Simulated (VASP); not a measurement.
# CrNi3 (Fm-3m) in VASP: further runs, part 2 of 2

VASP 6.6.1. The steps go on from the part before.

## 3. Single point, LDA, collinear spin, ferromagnetic start

File INCAR:

```
  ALGO = Normal
  EDIFF = 1E-6
  ENCUT = 520
  ISIF = 2
  ISMEAR = 1
  ISPIN = 2
  LASPH = True
  LCHARG = True
  LELF = True
  LMAXMIX = 4
  LORBIT = 11
  LREAL = False
  LVHAR = True
  LWAVE = False
  MAGMOM = 3.9 2 2 2
  NBANDS = 33
  NELM = 150
  PREC = Accurate
  SIGMA = 0.15
```

File KPOINTS:

```
k-points
0
Gamma
  7 7 7
```

File POSCAR:

```
CrNi3
1.0
    0.0000000000      2.8181120000      2.8181120000
    2.8181120000      0.0000000000      2.8181120000
    2.8181120000      2.8181120000      0.0000000000
Cr Ni
1 3
Direct
    0.0000000000      0.0000000000      0.0000000000
    0.7500000000      0.7500000000      0.7500000000
    0.2500000000      0.2500000000      0.2500000000
    0.5000000000      0.5000000000      0.5000000000
```

Potentials or basis: VASP PAW LDA potentials, release 64 (Cr_pv, Ni).

The run is started by

```sh
> cat potpaw_LDA.64/Cr_pv/POTCAR potpaw_LDA.64/Ni/POTCAR > POTCAR
> mpirun -np 1 vasp_std > vasp.out
```

OUTCAR:

```text
EDIFF = 1E-6
   ENCUT = 520
   ISIF = 2
   ISMEAR = 1
   ISPIN = 2
   LASPH = True
   LORBIT = 11
   LREAL = False
   NELM = 150
   PREC = Accurate

 ion  position               nearest neighbor table
   1  0.000  0.000  0.000-   2 2.44   3 2.44   2 2.44   2 2.44   2 2.44   3 2.44   3 2.44   3 2.44
                             4 2.82   4 2.82   4 2.82   4 2.82   4 2.82   4 2.82
   2  0.750  0.750  0.750-   1 2.44   4 2.44   4 2.44   4 2.44   4 2.44   1 2.44   1 2.44   1 2.44
                             3 2.82   3 2.82   3 2.82   3 2.82   3 2.82   3 2.82
   3  0.250  0.250  0.250-   1 2.44   4 2.44   1 2.44   1 2.44   1 2.44   4 2.44   4 2.44   4 2.44
                             2 2.82   2 2.82   2 2.82   2 2.82   2 2.82   2 2.82
   4  0.500  0.500  0.500-   2 2.44   3 2.44   3 2.44   3 2.44   3 2.44   2 2.44   2 2.44   2 2.44
                             1 2.82   1 2.82   1 2.82   1 2.82   1 2.82   1 2.82

  LATTYP: Found a face centered cubic cell.
 ALAT       =     5.6362240000

  Lattice vectors:

 A1 = (   0.0000000000,   2.8181120000,   2.8181120000)
 A2 = (   2.8181120000,   0.0000000000,   2.8181120000)
 A3 = (   2.8181120000,   2.8181120000,   0.0000000000)

Analysis of symmetry for initial positions (statically):
=====================================================================
 Subroutine PRICEL returns:
 Original cell was already a primitive cell.

 Routine SETGRP: Setting up the symmetry group for a
 face centered cubic supercell.

 Subroutine GETGRP returns: Found 48 space group operations
 (whereof 48 operations were pure point group operations)
 out of a pool of 48 trial point group operations.

The static configuration has the point symmetry O_h .

Analysis of symmetry for dynamics (positions and initial velocities):
=====================================================================
 Subroutine PRICEL returns:
 Original cell was already a primitive cell.

 Routine SETGRP: Setting up the symmetry group for a
 face centered cubic supercell.

 Subroutine GETGRP returns: Found 48 space group operations
[... 167 lines left out ...]
 val. band max:        9.4046579602   @ k =  -0.2857   0.1429   0.0000
 cond. band min:       9.4184543112   @ k =   0.2857   0.1429   0.0000
 fundamental gap:      0.0137963510
 Fermi energy:         9.4056388819

 spin component 1

 k-point     1 :       0.0000    0.0000    0.0000
  band No.  band energies     occupation
      1     -34.0365      1.00000
      2     -34.0365      1.00000
      3     -34.0365      1.00000
      4       0.6321      1.00000
      5       5.0384      1.00000
      6       5.0384      1.00000
[... 709 lines left out ...]
     32      21.1106      0.00000
     33      24.7089      0.00000
 Fermi energy:         9.4056388819

 spin component 2

 k-point     1 :       0.0000    0.0000    0.0000
  band No.  band energies     occupation
      1     -32.9039      1.00000
      2     -32.9039      1.00000
      3     -32.9039      1.00000
      4       0.7562      1.00000
      5       5.3431      1.00000
      6       5.3431      1.00000
[... 709 lines left out ...]
     32      21.3518      0.00000
     33      24.8243      0.00000

------------------------ aborting loop because EDIFF is reached ----------------------------------------

  FORCE on cell =-STRESS in cart. coord.  units (eV):
  Direction    XX          YY          ZZ          XY          YZ          ZX
  --------------------------------------------------------------------------------------
  -------------------------------------------------------------------------------------
  Total       -4.8330489     -4.8330489     -4.8330489     -0.0000000     -0.0000000     -0.0000000
  in kB     -172.9924034   -172.9924034   -172.9924034     -0.0000000     -0.0000000     -0.0000000
  external PRESSURE =    -172.9924034 kB  Pullay stress =       0.0000000 kB

 VOLUME and BASIS-vectors are now :
 -----------------------------------------------------------------------------
  energy-cutoff  :      520.00
  volume of cell :       44.76
      direct lattice vectors                 reciprocal lattice vectors
     0.000000000  2.818112000  2.818112000    -0.177423750  0.177423750  0.177423750
     2.818112000  0.000000000  2.818112000     0.177423750 -0.177423750  0.177423750
     2.818112000  2.818112000  0.000000000     0.177423750  0.177423750 -0.177423750

 POSITION                                       TOTAL-FORCE (eV/Angst)
 -----------------------------------------------------------------------------------
      0.00000      0.00000      0.00000         0.000000      0.000000     -0.000000
      4.22717      4.22717      4.22717         0.000000      0.000000      0.000000
      1.40906      1.40906      1.40906        -0.000000     -0.000000     -0.000000
      2.81811      2.81811      2.81811         0.000000      0.000000     -0.000000
 -----------------------------------------------------------------------------------
    total drift:                                0.000000     -0.000000      0.000000

  FREE ENERGIE OF THE ION-ELECTRON SYSTEM (eV)
  ---------------------------------------------------
  free  energy   TOTEN  =       -29.6796598287 eV

  energy  without entropy=      -29.6885986207  energy(sigma->0) =      -29.68263943

 total charge

# of ion       s       p       d       tot
------------------------------------------
    1        0.372   6.322   4.096  10.789
    2        0.534   0.528   8.335   9.397
    3        0.534   0.528   8.335   9.397
    4        0.499   0.511   8.354   9.365
--------------------------------------------------
tot          1.939   7.890  29.120  38.950

 magnetization (x)

# of ion       s       p       d       tot
------------------------------------------
    1        0.007   0.018   1.178   1.203
    2        0.012   0.007   0.274   0.293
    3        0.012   0.007   0.274   0.293
    4       -0.012   0.006  -0.139  -0.145
--------------------------------------------------
tot          0.020   0.038   1.586   1.644
```

OSZICAR:

```text
N       E                     dE             d eps       ncg     rms          rms(c)
DAV:   1     0.326709189213E+03    0.32671E+03   -0.19161E+04  2704   0.175E+03
DAV:   2    -0.114012674379E+02   -0.33811E+03   -0.32062E+03  2641   0.374E+02
DAV:   3    -0.320567428331E+02   -0.20655E+02   -0.19489E+02  2848   0.115E+02
[... 11 lines left out ...]
DAV:  15    -0.296794714604E+02   -0.74961E-03   -0.30873E-03  3670   0.598E-01    0.157E-01
DAV:  16    -0.296796397161E+02   -0.16826E-03   -0.10429E-03  4142   0.306E-01    0.351E-02
DAV:  17    -0.296796587232E+02   -0.19007E-04   -0.14472E-04  3507   0.104E-01    0.239E-02
DAV:  18    -0.296796597203E+02   -0.99707E-06   -0.18079E-05  2765   0.557E-02    0.560E-03
DAV:  19    -0.296796598287E+02   -0.10841E-06   -0.12839E-06  1629   0.136E-02
   1 F= -.29679660E+02 E0= -.29682639E+02  d E =0.893879E-02  mag=     1.7061
```

stdout:

```text
POSCAR found type information on POSCAR CrNi
 POSCAR found :  2 types and       4 ions
 scaLAPACK will be used
 LDA part: xc-table for (Slater(with rela. corr.)+CA(PZ))
 , standard interpolation
 POSCAR, INCAR and KPOINTS ok, starting setup
 FFT: planning ... GRIDC
 FFT: planning ... GRID_SOFT
 FFT: planning ... GRID
 WAVECAR not read
 entering main loop
```

It took 1.8 min on 1 thread of Oxide Virtual Turin-like, shared host; peak memory 0.15 GiB.

Results:

```yaml
Free_energy: -29.6797 eV
Pressure: -17.3 GPa
Net_moment: 1.71 μB per cell
Site_moments: Cr +1.20; Ni +0.29, -0.14 (each value once) μB
Valence_electrons_inside_the_program's_atomic_spheres: Cr 10.79; Ni 9.40, 9.37 (each value once)
```

Levels at points of the mesh, in eV from the Fermi level:
Spin up:
```tsv
k point	band 20	band 21	band 22	band 23	band 24	band 25
(0.00, 0.00, 0.00)	0.34	0.34	0.34	0.34	0.34	4.35
```
Spin down:
```
           k point  band 16  band 17  band 18  band 19  band 20  band 21  band 22  band 23  band 24  band 25
(0.00, 0.00, 0.00)    -0.75    -0.75    -0.62    -0.62     0.75     0.75     0.75     1.25     1.25     6.04
```

Caveat: the cell stands under tension; an empty level that is flat over the whole mesh can mark a ghost state of the potentials, or a narrow d or f band.
